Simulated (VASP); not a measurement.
Here is a VASP 6.6.1 calculation.

INCAR

```
ALGO = Normal
EDIFF = 1E-7
EDIFFG = -0.08
ENCUT = 600
GGA = PE
GGA_COMPAT = False
IBRION = 2
ISIF = 3
ISMEAR = 0
LASPH = True
LCHARG = False
LREAL = False
LWAVE = False
NELM = 120
NELMIN = 4
NSW = 36
PREC = Accurate
SIGMA = 0.15
```

KPOINTS

```
k-points
0
Gamma
  3 3 2
```

POSCAR

```
Mg2BeS3
1.0
    4.0442859700      0.0000000000      0.0000000000
   -2.0221429900      3.5024543900      0.0000000000
    0.0000000000      0.0000000000      7.5590612300
Mg Be S
2 1 3
Direct
    0.6666666700      0.3333333300      0.2354539900
    0.6666666700      0.3333333300      0.7645460100
    0.0000000000      0.0000000000      0.0000000000
    0.0000000000      0.0000000000      0.5000000000
    0.3333333300      0.6666666700      0.0000000000
    0.3333333300      0.6666666700      0.5000000000
```

Potentials or basis: VASP PAW PBE potentials, release 64 (Mg, Be, S).

The run is started by

```console
$ cat potpaw_PBE.64/Mg/POTCAR potpaw_PBE.64/Be/POTCAR potpaw_PBE.64/S/POTCAR > POTCAR
$ mpirun -np 1 vasp_std > vasp.out
```

(1) Estimate the relaxed volume.

(2) Predict the relaxed cell.

## Answers

(1) 17.67 Å³/atom.

(2) a = 4.272 Å, b = 4.272 Å, c = 6.707 Å, α = 90.00°, β = 90.00°, γ = 120.00°.

Caveat: the k points lie up to 0.57 Å⁻¹ apart in the final cell, too coarse for converged energies and pressures of a metal.

Time and hardware: the PBE cell relaxation behind this (6 atoms in its input) took 1.7 min on one MPI rank of Intel Xeon 8481C. The host was shared with other jobs, which can slow a run.
